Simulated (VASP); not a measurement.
A run of VASP 6.6.1 is set up as follows.

The input INCAR:

```
SYSTEM = Ti2CdTe3
PREC = Accurate ; ENCUT = 500
EDIFF = 1E-6 ; ISMEAR = 0
SIGMA = 0.1 ; LREAL = .FALSE.
LASPH = .TRUE. ; NELM = 120
ALGO = Normal ; ISIF = 2
LWAVE = .FALSE. ; LCHARG = .TRUE.
GGA = PE ; LELF = .TRUE.
LVHAR = .TRUE. ; NBANDS = 36
GGA_COMPAT = .FALSE.
```

KPOINTS

```
regular mesh
0
G
  3 3 4
  0 0 0
```

POSCAR

```
Ti2CdTe3
1.0
    6.1816190200      0.0000000000      0.0000000000
   -3.0908095100      5.3534391100      0.0000000000
    0.0000000000      0.0000000000      4.7766067700
Ti Cd Te
2 1 3
Direct
    0.3333333300      0.6666666700      0.0000000000
    0.6666666700      0.3333333300      0.0000000000
    0.0000000000      0.0000000000      0.0000000000
    0.5000000000      0.0000000000      0.5000000000
    0.5000000000      0.5000000000      0.5000000000
    0.0000000000      0.5000000000      0.5000000000
```

Potentials or basis: VASP PAW PBE potentials, release 64 (Ti_sv, Cd, Te).

Launch:

```bash
$ cat potpaw_PBE.64/Ti_sv/POTCAR potpaw_PBE.64/Cd/POTCAR potpaw_PBE.64/Te/POTCAR > POTCAR
$ mpirun -np 1 vasp_std > vasp.out
```

Problem. Estimate the pressure.

Solution. -1.4 GPa.

Problem. What does it give for the band gap on the k mesh?

Solution. Zero (bands 27 and 28 overlap by 0.71 eV).

Stress tensor (GPa, compression positive):
```
 2.15  0.00  0.00
 0.00  2.15  0.00
 0.00  0.00 -8.42
```

Caveat: the k points lie up to 0.39 Å⁻¹ apart, too coarse for converged energies and pressures of a metal; spin-orbit coupling is left out, which moves the levels of the heavy elements.

The PBE single point behind this (6 atoms in its input) took 70 s of wall time on one MPI rank of Intel Xeon 8481C. The host was shared with other jobs, which can slow a run.
